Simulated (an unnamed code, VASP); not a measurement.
**Al3BN2: VASP beside the unnamed code**

```
Al B N
1.0
     5.13604    0.00000    0.00000
    -2.56802    4.44794    0.00000
     0.00000    0.00000    2.71126
Al B N
3 1 2
Cartesian
  2.5680 0.0000 1.3556
  -1.2840 2.2240 1.3556
  1.2840 2.2240 1.3556
  0.0000 0.0000 1.3556
  0.0000 2.9653 0.0000
  2.5680 1.4826 0.0000
```

Alike in both runs: functional PBE; k mesh 12 × 12 × 14; occupations gaussian, width 0.1 eV; no spin polarisation.

The unnamed code relaxed the structure, and its values are those at the end. VASP's run is a single point on that final structure, the one shown.

```csv
,VASP,unnamed code
version,VASP 6.6.1,unnamed code
potentials or method,"VASP PAW PBE potentials, release 64 (Al, B, N)","scalar-relativistic, plane waves, PAW"
plane-wave cutoff (eV),520,420
valence electrons in the cell,22,22
```

|  | VASP | unnamed code | unnamed code less VASP |
| --- | --- | --- | --- |
| gap on the k mesh at the Fermi level (eV) | none | none | - |
| pressure (GPa) | -0.2 | 0.0 | +0.22 |

A gap of «none» marks a metal or a gap that the smearing closes.

Run times:

- unnamed code: 44 s of wall time on 1 thread of an Intel Xeon at 2.7 GHz, started by `dft run input.yaml --threads 1 --pin off --max-ram 2560MiB --backend cpu --events-out ev --progress --plain --runs-dir out`.

Each run was timed once on a host shared with other jobs, which can slow it. The unnamed code's time covers its whole relaxation, of 4 steps. The unnamed code was a development build. These times show the scale of the cost.
